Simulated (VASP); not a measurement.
A run of VASP 6.6.1:

The input INCAR:

```
SYSTEM = Be4ZnSe
PREC     = Accurate       ! precision mode
ENCUT    = 600            ! plane-wave cutoff, eV
EDIFF    = 1E-6           ! SCF threshold, eV
ISMEAR   = 0              ! smearing method
SIGMA    = 0.1            ! smearing width, eV
LREAL    = .False.        ! projectors in reciprocal space
LASPH    = .True.         ! aspherical terms in the spheres
NELM     = 120            ! most SCF steps
ALGO     = Normal         ! electronic algorithm
ISIF     = 2              ! what is computed and relaxed
LWAVE    = .False.        ! write WAVECAR
LCHARG   = .False.        ! write CHGCAR
GGA      = PE             ! functional
NBANDS   = 22             ! bands
GGA_COMPAT= .False.
```

KPOINTS

```
Automatic mesh
0
Gamma
  6 6 4
  0 0 0
```

Contents of POSCAR:

```
Be4ZnSe
1.0
    3.7634246440      0.0000000000      0.0000000000
   -1.8817123220      3.2592213469      0.0000000000
    0.0000000000      0.0000000000      6.8351995207
Be Zn Se
4 1 1
Direct
    0.3333333333      0.6666666667      0.5000000000
    0.3333333333      0.6666666667      0.0000000000
    0.0000000000      0.0000000000      0.3540654698
    0.0000000000      0.0000000000      0.6459345302
    0.6666666667      0.3333333333      0.5000000000
    0.0000000000      0.0000000000      0.0000000000
```

Potentials or basis: VASP PAW PBE potentials, release 64 (Be, Zn, Se).

Launch:

```sh
$ cat potpaw_PBE.64/Be/POTCAR potpaw_PBE.64/Zn/POTCAR potpaw_PBE.64/Se/POTCAR > POTCAR
$ mpirun -np 1 vasp_std > vasp.out
```

Hardware: 1 thread of Intel Xeon 8481C, with other jobs on the host.

Question: Estimate the wall time of this run.

Answer: Run time: 64 s on 1 thread of Intel Xeon 8481C, with other jobs on the host, peak memory 0.24 GiB. Counts: scf iterations 14, k points 21.
